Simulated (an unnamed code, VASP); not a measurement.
# One calculation of MoW3, two programs

```
Mo W
1.0
     3.23946    0.00000    0.00000
     0.00000    3.23946    0.00000
     0.00000    0.00000    6.48289
Mo W
1 3
Cartesian
  0.0000 0.0000 0.0000
  1.6197 1.6197 1.6185
  0.0000 0.0000 3.2414
  1.6197 1.6197 4.8644
```

Alike in both runs: task single point; functional PBE; k mesh 14 × 14 × 8; occupations gaussian, width 0.1 eV; no spin polarisation.

|  | VASP | unnamed code |
| --- | --- | --- |
| version | VASP 6.6.1 | unnamed code |
| potentials or method | VASP PAW PBE potentials, release 64 (Mo_sv, W_sv) | scalar-relativistic, plane waves, PAW |
| plane-wave cutoff (eV) | 500 | 420 |
| valence electrons in the cell | 56 | 56 |

|  | VASP | unnamed code | unnamed code less VASP |
| --- | --- | --- | --- |
| gap on the k mesh at the Fermi level (eV) | none | none | - |
| pressure (GPa) | -14.7 | -15.1 | -0.34 |

A gap of «none» marks a metal or a gap that the smearing closes.

Neither program's run includes spin-orbit coupling.

Time and hardware:

|  | VASP | unnamed code |
| --- | --- | --- |
| wall time | not given | 20 s |
| run on | 1 core | 1 thread |
| processor | virtual AMD Turin | Intel Xeon at 2.7 GHz |
| launch command | `mpirun -np 1 vasp_std > vasp.out` | `dft run input.yaml --threads 1 --pin off --max-ram 2560MiB --backend cpu --events-out ev --progress --plain --runs-dir out` |

Each time is that of a single run on a shared host, so it is rough. A run may also have computed things that aren't shown. The unnamed code was a development build.
